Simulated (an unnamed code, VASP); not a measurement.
## Two plane-wave programs on Al2Ru

Contents of INCAR:

```
SYSTEM = Al2Ru
PREC = Accurate
ENCUT = 520
EDIFF = 1E-6
ISMEAR = 0
SIGMA = 0.03
LREAL = .FALSE.
LASPH = .TRUE.
NELM = 100
ALGO = Normal
ISIF = 2
LWAVE = .FALSE.
LCHARG = .FALSE.
GGA = CA
NBANDS = 29
```

Contents of KPOINTS:

```
regular mesh
0
G
  10 10 10
  0 0 0
```

Contents of POSCAR:

```
Al2Ru
1.0
    0.0000000000      3.8519265764      4.2347134194
    2.5604768805      0.0000000000      4.2347134194
    2.5604768805      3.8519265764      0.0000000000
Al Ru
4 2
Direct
    0.0788992938      0.4211007062      0.0788992938
    0.4211007062      0.0788992938      0.4211007062
    0.1711007062      0.8288992938      0.1711007062
    0.8288992938      0.1711007062      0.8288992938
    0.7500000000      0.7500000000      0.7500000000
    0.5000000000      0.5000000000      0.5000000000
```

Input for the unnamed code:

```yaml
crystal:
  lattice:
    - [0.0, 3.8519265764, 4.2347134194]
    - [2.5604768805, 0.0, 4.2347134194]
    - [2.5604768805, 3.8519265764, 0.0]
  atoms:
    - { symbol: Al, position: [0.0788992938, 0.4211007062, 0.0788992938] }
    - { symbol: Al, position: [0.4211007062, 0.0788992938, 0.4211007062] }
    - { symbol: Al, position: [0.1711007062, 0.8288992938, 0.1711007062] }
    - { symbol: Al, position: [0.8288992938, 0.1711007062, 0.8288992938] }
    - { symbol: Ru, position: [0.75, 0.75, 0.75] }
    - { symbol: Ru, position: [0.5, 0.5, 0.5] }
basis:
  ecutwfc: 420
kpoints:
  mp_grid: { grid: [10, 10, 10] }
hamiltonian:
  xc: lda
  pseudopotentials: { kind: paw, paw: { folder: soft_1 } }
scf:
  occupations: { method: gaussian, width: 0.03 }
output:
  forces: true
  stress: true
  eigenvalues: true
```

Change from the starting cell: volume 13.922 Å^3 an atom, stretch along a over the lengths across it, relative to the relaxed cell 1.1282.

Alike in both runs: task single point; functional LDA; k mesh 10 × 10 × 10; occupations gaussian, width 0.03 eV; no spin polarisation.

|  | VASP | unnamed code |
| --- | --- | --- |
| version | VASP 6.6.1 | unnamed code |
| potentials or method | VASP PAW LDA potentials, release 64 (Al, Ru_pv) | scalar-relativistic, plane waves, PAW |
| plane-wave cutoff (eV) | 520 | 420 |
| valence electrons in the cell | 40 | 44 |

```tsv
	VASP	unnamed code	unnamed code less VASP
gap on the k mesh at the Fermi level (eV)	0.34	0.35	+0.007
least direct gap on the mesh (eV)	1.08	1.08	0.000
pressure (GPa)	-4.7	-5.1	-0.39
traceless stress, the component that is largest in VASP (GPa)	-19.47	-19.41	+0.056
rms of the force components (eV/Å)	0.259	0.265	+0.0058
```

The unnamed code warns that its potentials were made for another functional, while VASP's fit it. LDA's correlation is that of Perdew and Zunger in VASP and of Perdew and Wang (1992) in the unnamed code. Atom by atom the forces differ by 0.006 eV/Å (rms over components). VASP's potentials hold 40 valence electrons a cell and the unnamed code's 44, so a difference there can come from the potentials and not from the codes.

Run times:

|  | unnamed code | VASP |
| --- | --- | --- |
| wall time | 13 s | not given |
| run on | 4 threads | 1 core |
| processor | Arm Neoverse N1 | Intel Xeon Platinum 8488C (Sapphire Rapids) |
| launch command | `dft run input.yaml --threads 4 --pin off --max-ram 8192MiB --backend cpu --events-out ev --progress --plain --runs-dir out` | `mpirun -np 1 vasp_std > vasp.out` |

Each run was timed once on a host shared with other jobs, which can slow it. A run may also have computed things that aren't shown. The unnamed code was a development build. These times show the scale of the cost.
